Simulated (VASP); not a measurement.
# GaN in VASP: further runs

Aim: see how the results for GaN move with the level of theory and the settings. Levels: PBE+D3(BJ), revPBE+D3(BJ). Tasks: single point.

Everything below comes from runs of VASP 6.6.1. Logs are shortened: lines on timing, memory, paths and dates and some standing lists are left out, and cuts for length are marked.

**1. The cell of the first run**

The cell holds a slab with vacuum, 72 atoms: a = 9.567 Å, b = 10.370 Å, c = 21.944 Å, α = 90.00°, β = 90.00°, γ = 90.00°.

**2. Single point, PBE+D3(BJ)**

Contents of INCAR:

```
SYSTEM = GaN
PREC = Accurate ; ENCUT = 520
EDIFF = 1E-6 ; ISMEAR = 0
SIGMA = 0.03 ; LREAL = Auto
LASPH = .TRUE. ; NELM = 120
ALGO = Normal ; ISIF = 2
LWAVE = .FALSE. ; LCHARG = .FALSE.
GGA = PE ; IVDW = 12
NBANDS = 366 ; GGA_COMPAT = .FALSE.
NELMDL = -8
```

Contents of KPOINTS:

```
Automatic mesh
0
G
  1 1 1
  0 0 0
```

Contents of POSCAR:

```
GaN
1.0
    9.5670000000      0.0000000000      0.0000000000
    0.0000000000     10.3700000000      0.0000000000
    0.0000000000      0.0000000000     21.9440950296
Ga N
36 36
Direct
    0.1666666700      0.0000000000      0.1139258600
    0.0000000000      0.2500000000      0.1558772400
    0.0000020800      0.0062096500      0.2415676000
    0.1666682800      0.2570500600      0.2812766700
    0.1666769900      0.0041945000      0.3711771700
    0.0000083200      0.2710041500      0.3973162400
    0.1666666700      0.5000000000      0.1139258600
    0.0000000000      0.7500000000      0.1558772400
    0.0000050500      0.5062103600      0.2415629700
    0.1666629900      0.7570261200      0.2812817900
    0.1666563700      0.5041975800      0.3711939400
   -0.0000058200      0.7710943100      0.3973355700
    0.5000000000      0.0000000000      0.1139258600
    0.3333333300      0.2500000000      0.1558772400
    0.3333362100      0.0062093400      0.2415680900
    0.5000031000      0.2570341100      0.2812759600
    0.5000143500      0.0042007700      0.3711919400
    0.3333378900      0.2710411700      0.3973158500
    0.5000000000      0.5000000000      0.1139258600
    0.3333333300      0.7500000000      0.1558772400
    0.3333346700      0.5062144700      0.2415636400
    0.5000014700      0.7570449800      0.2812751100
    0.4999987500      0.5041952800      0.3711765700
    0.3333376000      0.7710543100      0.3973231900
    0.8333333300      0.0000000000      0.1139258600
    0.6666666700      0.2500000000      0.1558772400
    0.6666724600      0.0062097000      0.2415683300
    0.8333347800      0.2570426900      0.2812762500
    0.8333220600      0.0041984600      0.3711856000
    0.6666753300      0.2710839500      0.3973208400
    0.8333333300      0.5000000000      0.1139258600
    0.6666666700      0.7500000000      0.1558772400
    0.6666735700      0.5062148400      0.2415614400
    0.8333388600      0.7570345300      0.2812790400
    0.8333570300      0.5041926100      0.3711823500
    0.6666670100      0.7710163100      0.3973224500
    0.1666666700      0.1885000000      0.1139258600
    0.0000000000      0.4385000000      0.1558772400
    0.0000022600      0.1933114000      0.2426857000
    0.1666707700      0.4445952900      0.2822242000
    0.1666783300      0.1918399300      0.3686484100
    0.0000059300      0.4451968800      0.4085408100
    0.1666666700      0.6885000000      0.1139258600
    0.0000000000      0.9385000000      0.1558772400
    0.0000001000      0.6933106800      0.2426833900
    0.1666680900      0.9445738400      0.2822207400
    0.1666500800      0.6918599000      0.3686715200
    0.0000031200      0.9452983100      0.4085588800
    0.5000000000      0.1885000000      0.1139258600
    0.3333333300      0.4385000000      0.1558772400
    0.3333340900      0.1933123900      0.2426851700
    0.5000069200      0.4445815400      0.2822164200
    0.5000158500      0.1918595100      0.3686607800
    0.3333356600      0.4452342700      0.4085326800
    0.5000000000      0.6885000000      0.1139258600
    0.3333333300      0.9385000000      0.1558772400
    0.3333324500      0.6933129000      0.2426851400
    0.5000052500      0.9445877100      0.2822205100
    0.4999907200      0.6918450600      0.3686541200
    0.3333456500      0.9452513500      0.4085453200
    0.8333333300      0.1885000000      0.1139258600
    0.6666666700      0.4385000000      0.1558772400
    0.6666705700      0.1933134200      0.2426822800
    0.8333361100      0.4445891900      0.2822203800
    0.8333195600      0.1918519700      0.3686543100
    0.6666746700      0.4452773000      0.4085422000
    0.8333333300      0.6885000000      0.1139258600
    0.6666666700      0.9385000000      0.1558772400
    0.6666682200      0.6933112100      0.2426850600
    0.8333393800      0.9445802900      0.2822199700
    0.8333543000      0.6918475700      0.3686635000
    0.6666706800      0.9452123600      0.4085393600
```

Potentials or basis: VASP PAW PBE potentials, release 64 (Ga_d, N).

The run is started by

```console
$ cat potpaw_PBE.64/Ga_d/POTCAR potpaw_PBE.64/N/POTCAR > POTCAR
$ mpirun -np 1 vasp_gam > vasp.out
```

OUTCAR:

```text
SYSTEM = GaN
   PREC = Accurate
   ENCUT = 520
   EDIFF = 1E-6
   ISMEAR = 0
   LREAL = Auto
   LASPH = .TRUE.
   NELM = 120
   ISIF = 2
   GGA = PE
   IVDW = 12
   NELMDL = -8
 IVDW          = 12

 ion  position               nearest neighbor table
   1  0.167  0.000  0.114-  56 1.95  44 1.95  37 1.95
   2  0.000  0.250  0.156-  37 1.95  61 1.95  38 1.95  39 1.99
   3  0.000  0.006  0.242-  70 1.94  46 1.94  39 1.94  44 2.01
   4  0.167  0.257  0.281-  51 1.92  39 1.92  40 1.94  41 2.03
   5  0.167  0.004  0.371-  60 1.89  48 1.89  41 1.95  46 2.05
   6  0.000  0.271  0.397-  42 1.82  41 1.90  65 1.90
   7  0.167  0.500  0.114-  50 1.95  38 1.95  43 1.95
   8  0.000  0.750  0.156-  43 1.95  67 1.95  44 1.95  45 1.99
   9  0.000  0.506  0.242-  40 1.94  64 1.94  45 1.94  38 2.01
  10  0.167  0.757  0.281-  45 1.92  57 1.92  46 1.94  47 2.03
  11  0.167  0.504  0.371-  42 1.89  54 1.89  47 1.95  40 2.05
  12  1.000  0.771  0.397-  48 1.82  71 1.90  47 1.90
  13  0.500  0.000  0.114-  56 1.95  68 1.95  49 1.95
  14  0.333  0.250  0.156-  37 1.95  49 1.95  50 1.95  51 1.99
  15  0.333  0.006  0.242-  58 1.94  46 1.94  51 1.94  56 2.01
  16  0.500  0.257  0.281-  51 1.92  63 1.92  52 1.94  53 2.03
  17  0.500  0.004  0.371-  72 1.89  60 1.89  53 1.95  58 2.05
[... 41 lines left out ...]
  59  0.500  0.692  0.369-  24 1.90  36 1.90  23 1.95  22 2.03
  60  0.333  0.945  0.409-  24 1.82  17 1.89   5 1.89
  61  0.833  0.188  0.114-  26 1.95   2 1.95  25 1.95
  62  0.667  0.438  0.156-  31 1.95  19 1.95  26 1.95  33 2.01
  63  0.667  0.193  0.243-  16 1.92  28 1.92  27 1.94  26 1.99
  64  0.833  0.445  0.282-  33 1.94   9 1.94  28 1.94  35 2.05
  65  0.833  0.192  0.369-   6 1.90  30 1.90  29 1.95  28 2.03
  66  0.667  0.445  0.409-  30 1.82  35 1.89  23 1.89
  67  0.833  0.688  0.114-  32 1.95   8 1.95  31 1.95
  68  0.667  0.938  0.156-  25 1.95  13 1.95  32 1.95  27 2.01
  69  0.667  0.693  0.243-  22 1.92  34 1.92  33 1.94  32 1.99
  70  0.833  0.945  0.282-   3 1.94  27 1.94  34 1.94  29 2.05
  71  0.833  0.692  0.369-  36 1.90  12 1.90  35 1.95  34 2.03
  72  0.667  0.945  0.409-  36 1.82  17 1.89  29 1.89

  LATTYP: Found a simple orthorhombic cell.
 ALAT       =     9.5670000000
 B/A-ratio  =     1.0839343577
 C/A-ratio  =     2.2937279220

  Lattice vectors:

 A1 = (   9.5670000000,   0.0000000000,   0.0000000000)
 A2 = (   0.0000000000,  10.3700000000,   0.0000000000)
 A3 = (   0.0000000000,   0.0000000000,  21.9440950296)

Analysis of symmetry for initial positions (statically):
=====================================================================
 Subroutine PRICEL returns:
 Original cell was already a primitive cell.

 Routine SETGRP: Setting up the symmetry group for a
 simple orthorhombic supercell.

 Subroutine GETGRP returns: Found  1 space group operations
 (whereof  1 operations were pure point group operations)
 out of a pool of  8 trial point group operations.

The static configuration has the point symmetry C_1 .

Analysis of symmetry for dynamics (positions and initial velocities):
=====================================================================
 Subroutine PRICEL returns:
 Original cell was already a primitive cell.

 Routine SETGRP: Setting up the symmetry group for a
 simple orthorhombic supercell.

 Subroutine GETGRP returns: Found  1 space group operations
 (whereof  1 operations were pure point group operations)
 out of a pool of  8 trial point group operations.

The dynamic configuration has the point symmetry C_1 .

 Subroutine INISYM returns: Found  1 space group operations
 (whereof  1 operations are pure point group operations),
 and found     1 'primitive' translations

----------------------------------------------------------------------------------------

                                     Primitive cell

  volume of cell :    2177.0691
[... 169 lines left out ...]
     0.104525975  0.000000000  0.000000000     1.000000000  0.000000000  0.000000000
     0.000000000  0.096432015  0.000000000     0.000000000  1.000000000  0.000000000
     0.000000000  0.000000000  0.045570346     0.000000000  0.000000000  1.000000000

  Length of vectors
     0.104525975  0.096432015  0.045570346

  Shift w.r.t. Gamma in fractional coordinates (k-lattice)
     0.000000000  0.000000000  0.000000000

 Subroutine IBZKPT returns following result:
 ===========================================

 Found      1 irreducible k-points:

 Following reciprocal coordinates:
            Coordinates               Weight
  0.000000  0.000000  0.000000      1.000000
   k-points           NKPTS =      1   k-points in BZ     NKDIM =      1   number of bands    NBANDS=    366
   number of dos      NEDOS =    301   number of ions     NIONS =     72
   total plane-waves  NPLWV = 967680
   dimension x,y,z NGX =    72 NGY =   80 NGZ =  168
   dimension x,y,z NGXF=   144 NGYF=  160 NGZF=  336
   ions per type =              36  36
   NGX,Y,Z   is equivalent  to a cutoff of  12.51, 12.83, 12.73 a.u.
   NGXF,Y,Z  is equivalent  to a cutoff of  25.02, 25.65, 25.45 a.u.
 SYSTEM =  GaN
   PREC   = accura    normal or accurate (medium, high low for compatibility)
   ISTART =      0    job   : 0-new  1-cont  2-samecut
   ICHARG =      2    charge: 1-file 2-atom 10-const
   ISPIN  =      1    spin polarized calculation?
   LNONCOLLINEAR =      F non collinear calculations
   LSORBIT =      F    spin-orbit coupling
   LASPH  =      T    aspherical Exc in radial PAW
   ENCUT  =  520.0 eV  38.22 Ry    6.18 a.u.  17.79 19.28 40.80*2*pi/ulx,y,z
   NELM   =    120;   NELMIN=  2; NELMDL= -8     # of ELM steps
   EDIFF  = 0.1E-05   stopping-criterion for ELM
   LREAL  =      T    real-space projection
   EDIFFG = 0.1E-04   stopping-criterion for IOM
   NSW    =      0    number of steps for IOM
   IBRION =     -1    ionic relax: 0-MD 1-quasi-New 2-CG
   NFREE  =      0    steps in history (QN), initial steepest desc. (CG)
   ISIF   =      2    stress and relaxation
   ISYM   =      2    0-nonsym 1-usesym 2-fastsym
   POTIM  = 0.5000    time-step for ionic-motion
   TEBEG  =    0.0;   TEEND  =   0.0 temperature during run
   PSTRESS=    0.0 pullay stress
   NELECT =     648.0000    total number of electrons
   NUPDOWN=      -1.0000    fix difference up-down
   EMIN   =  10.00;   EMAX   =-10.00  energy-range for DOS
   EFERMI =   0.00;   METHOD = LEGACY
   ISMEAR =     0;   SIGMA  =   0.03  broadening in eV -4-tet -1-fermi 0-gaus
   EFERMI_NEDOS =   21; number of points for ismear=-14 and -15
   IALGO  =     38    algorithm
   IMIX   =      4    mixing-type and parameters
     AMIX     =   0.40;   BMIX     =  1.00
     AMIX_MAG =   1.60;   BMIX_MAG =  1.00
  volume/ion in A,a.u.               =      30.24       204.05
  Fermi-wavevector in a.u.,A,eV,Ry     =   1.093056  2.065576 16.255853  1.194772
  Thomas-Fermi vector in A             =   2.229334
   LORBIT       =      0    0 simple, 1 ext, 2 COOP (PROOUT), +10 PAW based schemes
   GGA     = PE    functional components
   LHFCALC =     F    Hartree Fock is set to
   AEXX    =    0.0000 exact exchange contribution
   IVDW    =    12    specifies the selected vdW correction
   LEPSILON=     F    determine dielectric tensor
   LRPA    =     F    only Hartree local field effects (RPA)
 non-spin polarized calculation
 Gauss-broadening in eV      SIGMA  =   0.03
  energy-cutoff  :      520.00
  volume of cell :     2177.07
 maximum number of plane-waves:     29305
 NGX is ok and might be reduce to    70
   NGX = 35   NGY = 39   NGZ = 81

 number of electron     647.9999993 magnetization

 Free energy of the ion-electron system (eV)
  ---------------------------------------------------
  ext. energy  EPLUGINS =         0.00000000
  ---------------------------------------------------
  free energy    TOTEN  =      -413.23918539 eV

  energy without entropy =     -413.23918539  energy(sigma->0) =     -413.23918539

 E-fermi :  -0.7841     XC(G=0):  -5.1041

 val. band max:       -0.9897460800   @ k =   0.0000   0.0000   0.0000
 cond. band min:      -0.3038616910   @ k =   0.0000   0.0000   0.0000
 fundamental gap:      0.6858843891
 Fermi energy:        -0.7841040605

 k-point     1 :       0.0000    0.0000    0.0000
  band No.  band energies     occupation
      1     -17.3848      2.00000
      2     -17.1131      2.00000
      3     -16.9889      2.00000
      4     -16.9546      2.00000
      5     -16.9546      2.00000
      6     -16.8662      2.00000
[... 328 lines left out ...]
    335       1.9367      0.00000
    336       1.9368      0.00000
 [bands above 336 left out]

------------------------ aborting loop because EDIFF is reached ----------------------------------------

 Edisp (eV)  -13.60630

 E8    (eV) :    -5.6958

  FORCE on cell =-STRESS in cart. coord.  units (eV):
  Direction    XX          YY          ZZ          XY          YZ          ZX
  --------------------------------------------------------------------------------------
  -------------------------------------------------------------------------------------
  Total      25.51022    -3.13254   -10.94376    -0.00075    -7.09071    -0.00484
  in kB      18.77382    -2.30534    -8.05388    -0.00055    -5.21829    -0.00356
  external pressure =        2.80 kB  Pullay stress =        0.00 kB

 VOLUME and BASIS-vectors are now :
 -----------------------------------------------------------------------------
  energy-cutoff  :      520.00
  volume of cell :     2177.07
      direct lattice vectors                 reciprocal lattice vectors
     9.567000000  0.000000000  0.000000000     0.104525975  0.000000000  0.000000000
     0.000000000 10.370000000  0.000000000     0.000000000  0.096432015  0.000000000
     0.000000000  0.000000000 21.944095030     0.000000000  0.000000000  0.045570346

 POSITION                                       TOTAL-FORCE (eV/Angst)
 -----------------------------------------------------------------------------------
      1.59450      0.00000      2.50000        -0.000002      1.905541      1.546503
      0.00000      2.59250      3.42058        -0.000015     -0.977211     -1.238144
      0.00002      0.06439      5.30098         0.000359      0.003474      0.002677
      1.59452      2.66561      6.17236         0.000211      0.002771     -0.009629
      1.59460      0.04350      8.14515         0.000393     -0.008408      0.026719
      0.00008      2.81031      8.71875        -0.000613      0.031266      0.009402
[... 64 lines left out ...]
      7.97270      7.17446      8.08999         0.000079     -0.005123      0.009959
      6.37804      9.80185      8.96503         0.000206     -0.018444     -0.013501
 -----------------------------------------------------------------------------------
    total drift:                               -0.000363     -0.017327     -0.008932

  FREE ENERGIE OF THE ION-ELECTRON SYSTEM (eV)
  ---------------------------------------------------
  free  energy   TOTEN  =      -426.8454839083 eV

  energy  without entropy=     -426.8454839083  energy(sigma->0) =     -426.84548391
```

It took 76 min on 1 thread of Intel Xeon 8259CL, shared host; peak memory 1.6 GiB.

Results:

| Item | Value |
| --- | --- |
| Free energy | -426.8455 eV |
| Largest force | 2.454 eV/Å |
| Band gap on the k mesh | 0.69 eV |
| Dispersion energy per atom | -0.189 eV |

Forces on the atoms (eV/Å):
```
Ga   0.000  1.906  1.547
Ga   0.000 -0.977 -1.238
Ga   0.000  0.003  0.003
Ga   0.000  0.003 -0.010
Ga   0.000 -0.008  0.027
Ga  -0.001  0.031  0.009
Ga   0.000  1.906  1.546
Ga   0.000 -0.977 -1.238
Ga   0.000  0.003  0.004
Ga   0.000  0.003 -0.008
Ga   0.001 -0.008  0.025
Ga   0.001  0.028  0.008
Ga   0.000  1.906  1.547
Ga   0.000 -0.977 -1.238
Ga   0.000  0.004  0.003
Ga   0.000  0.004 -0.009
Ga   0.000 -0.008  0.025
Ga   0.000  0.029  0.009
Ga   0.000  1.906  1.546
Ga   0.000 -0.977 -1.238
Ga   0.000  0.003  0.004
Ga   0.000  0.003 -0.009
Ga   0.000 -0.008  0.026
Ga  -0.001  0.029  0.009
Ga   0.000  1.906  1.546
Ga   0.000 -0.977 -1.238
Ga   0.000  0.004  0.002
Ga   0.000  0.003 -0.009
Ga   0.001 -0.008  0.026
Ga  -0.001  0.028  0.009
Ga   0.000  1.906  1.546
Ga   0.000 -0.977 -1.238
Ga  -0.001  0.003  0.004
Ga   0.000  0.003 -0.008
Ga   0.000 -0.008  0.026
Ga   0.000  0.030  0.008
N    0.000 -0.616  0.420
N    0.000 -0.313 -0.751
N    0.000 -0.001  0.008
N    0.000 -0.001 -0.012
N    0.001 -0.006  0.011
N   -0.001 -0.018 -0.014
N    0.000 -0.616  0.420
N    0.000 -0.313 -0.751
N    0.000 -0.002  0.008
N    0.000 -0.001 -0.011
N    0.001 -0.006  0.010
N    0.000 -0.021 -0.015
N    0.000 -0.616  0.420
N    0.000 -0.313 -0.751
N    0.000 -0.002  0.008
N    0.000 -0.001 -0.011
N    0.000 -0.007  0.010
N    0.000 -0.019 -0.013
N    0.000 -0.616  0.420
N    0.000 -0.313 -0.751
N    0.000 -0.001  0.008
N    0.000 -0.001 -0.010
N    0.000 -0.006  0.010
N   -0.001 -0.019 -0.014
N    0.000 -0.616  0.420
N    0.000 -0.313 -0.751
N    0.000 -0.002  0.009
N    0.000 -0.001 -0.012
N    0.000 -0.007  0.010
N    0.000 -0.020 -0.014
N    0.000 -0.616  0.420
N    0.000 -0.313 -0.751
N    0.000 -0.001  0.008
N    0.000 -0.001 -0.010
N    0.000 -0.005  0.010
N    0.000 -0.018 -0.014
```

Caveat: the k points lie up to 0.66 Å⁻¹ apart.

(Continued in part 2 of 2.)
